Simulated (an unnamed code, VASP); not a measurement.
## SbBr2 in VASP and in the unnamed code

```
Sb Br
1.0
     2.31279    1.33529    6.30380
    -2.31279    1.33529    6.30380
     0.00000   -2.67058    6.30380
Sb Br
1 2
Direct
  0.00000 0.00000 0.00000
  0.73714 0.73714 0.73714
  0.26286 0.26286 0.26286
```

Alike in both runs: functional PBE; k mesh 6 × 6 × 6; occupations gaussian, width 0.1 eV; no spin polarisation.

The unnamed code relaxed the structure, and its values are those at the end. VASP's run is a single point on that final structure, the one shown.

|  | VASP | unnamed code |
| --- | --- | --- |
| version | VASP 6.6.1 | unnamed code |
| potentials or method | VASP PAW PBE potentials, release 64 (Sb, Br) | scalar-relativistic, plane waves, PAW |
| plane-wave cutoff (eV) | 520 | 420 |
| valence electrons in the cell | 19 | 29 |

|  | VASP | unnamed code | unnamed code less VASP |
| --- | --- | --- | --- |
| gap on the k mesh at the Fermi level (eV) | none | none | - |
| pressure (GPa) | 0.1 | 0.2 | +0.08 |
| rms of the force components (eV/Å) | 0.009 | 0.014 | +0.0059 |

A gap of «none» marks a metal or a gap that the smearing closes. With one functional, cell and mesh, what is left measures potentials, basis and numerics. VASP's potentials hold 19 valence electrons a cell and the unnamed code's 29, so a difference there can come from the potentials and not from the codes.

Neither program's run includes spin-orbit coupling.

How long it took:

- unnamed code: 10 s of wall time on 1 thread of an Intel Xeon 6975P-C (Granite Rapids), started by `dft run input.yaml --threads 1 --pin off --max-ram 2560MiB --backend cpu --events-out ev --progress --plain --runs-dir out`.

Each time is that of a single run on a host shared with other jobs, which can slow it. The unnamed code's time covers its whole relaxation, of 5 steps. The unnamed code was a development build. These times show the scale of the cost.
